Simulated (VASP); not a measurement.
Wanted: the native input for a VASP 6.6.1 run.

```yaml
Task: single point
Functional: r2SCAN
Potentials_or_basis: VASP PAW PBE potentials, release 64 (Pb_d, O)
Cutoff: 660 eV
k_mesh: 8 × 8 × 8
Occupations: gaussian, width 0.01 eV
Spin: no spin polarisation
Dipole_correction: no
Further_INCAR_settings: ALGO = Normal; EDIFF = 1e-06; NBANDS = 17
```

The system is PbO.

```
Pb O
1.0
    -0.03107    2.79878    2.79878
     2.79878   -0.03107    2.79878
     2.76771    2.76771    0.00000
Pb O
1 1
Direct
  0.99837 0.99837 0.00163
  0.25163 0.25163 0.24837
```

This cell differs from its parent crystal: shear xy strain -2.2%.

One way to write it, as run:

POSCAR

```
PbO
1.0
   -0.0310664225      2.7987768033      2.7987768033
    2.7987768033     -0.0310664225      2.7987768033
    2.7677103807      2.7677103807      0.0000000000
Pb O
1 1
Direct
   -0.0016284726     -0.0016284726      0.0016284726
    0.2516284726      0.2516284726      0.2483715274
```

INCAR.step1

```
PREC = Accurate
ENCUT = 660
ISMEAR = 0
SIGMA = 0.01
LREAL = False
LASPH = True
NELM = 120
NBANDS = 17
GGA = PE
ALGO = Normal
EDIFF = 1E-5
LWAVE = True
LCHARG = False
GGA_COMPAT = False
```

INCAR.step2

```
PREC = Accurate
ENCUT = 660
EDIFF = 1E-6
ISMEAR = 0
SIGMA = 0.01
LREAL = False
LASPH = True
NELM = 120
ALGO = Normal
ISIF = 2
LWAVE = False
LCHARG = False
METAGGA = R2SCAN
LMIXTAU = True
NBANDS = 17
ISTART = 1
GGA_COMPAT = False
```

KPOINTS

```
regular mesh
0
Gamma
  8 8 8
```

Potentials or basis: VASP PAW PBE potentials, release 64 (Pb_d, O).

Launch:

```sh
$ cat potpaw_PBE.64/Pb_d/POTCAR potpaw_PBE.64/O/POTCAR > POTCAR
$ cp INCAR.step1 INCAR
$ mpirun -np 1 vasp_std > vasp.out
$ cp INCAR.step2 INCAR
$ mpirun -np 1 vasp_std > vasp.out
```

Results of the run:

```yaml
Pressure: 0.2 GPa
Largest_force: 0.004 eV/Å
Band_gap_on_the_k_mesh: 0.61 eV (least direct gap 0.79 eV)
```

Caveat: the cell differs from its parent crystal (shear xy strain -2.2%); the structure was generated, so it needn't be the stable form of PbO; the PAW data sets were made with another functional, which shifts forces and pressure a little; spin-orbit coupling is left out, which moves the levels of the heavy elements.

It took 5.7 min on 1 thread of Intel Xeon 8481C, with other jobs on the host, peak memory 0.28 GiB.
